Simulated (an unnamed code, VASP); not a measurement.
# Hf3GeW in VASP and in the unnamed code

```
CELL_PARAMETERS angstrom
5.73514 0.00000 0.00000
-2.86757 4.96677 0.00000
0.00000 0.00000 4.88833
ATOMIC_POSITIONS crystal
Hf 0.50004 0.00000 0.00000
Hf 0.00000 0.50004 0.00000
Hf 0.49996 0.49996 0.00000
Ge 0.00000 0.00000 0.50000
W 0.00000 0.00000 0.00000
```

Alike in both runs: functional PBE; k mesh 6 × 6 × 4; occupations gaussian, width 0.1 eV; no spin polarisation.

The unnamed code relaxed the structure, and its values are those at the end. VASP's run is a single point on that final structure, the one shown.

```csv
,VASP,unnamed code
version,VASP 6.6.1,unnamed code
potentials or method,"VASP PAW PBE potentials, release 64 (Hf_pv, Ge_d, W_sv)","scalar-relativistic, plane waves, PAW"
plane-wave cutoff (eV),520,420
valence electrons in the cell,58,106
```

```csv
,VASP,unnamed code,unnamed code less VASP
gap on the k mesh at the Fermi level (eV),none,none,-
pressure (GPa),-0.2,0.1,+0.30
```

A gap of «none» marks a metal or a gap that the smearing closes. VASP's potentials hold 58 valence electrons a cell and the unnamed code's 106, so a difference there can come from the potentials and not from the codes.

Neither program's run includes spin-orbit coupling.

Cost of the runs:

|  | VASP | unnamed code |
| --- | --- | --- |
| wall time | not given | 6.4 min |
| run on | 1 core | 1 thread |
| processor | virtual AMD Turin | Arm Neoverse N1 |
| launch command | `mpirun -np 1 vasp_std > vasp.out` | `dft run input.yaml --threads 1 --pin off --max-ram 2560MiB --backend cpu --events-out ev --progress --plain --runs-dir out` |

Each time is that of a single run on a shared host, so it is rough. The unnamed code's time covers its whole relaxation, of 10 steps. The unnamed code was a development build. These times show the scale of the cost.
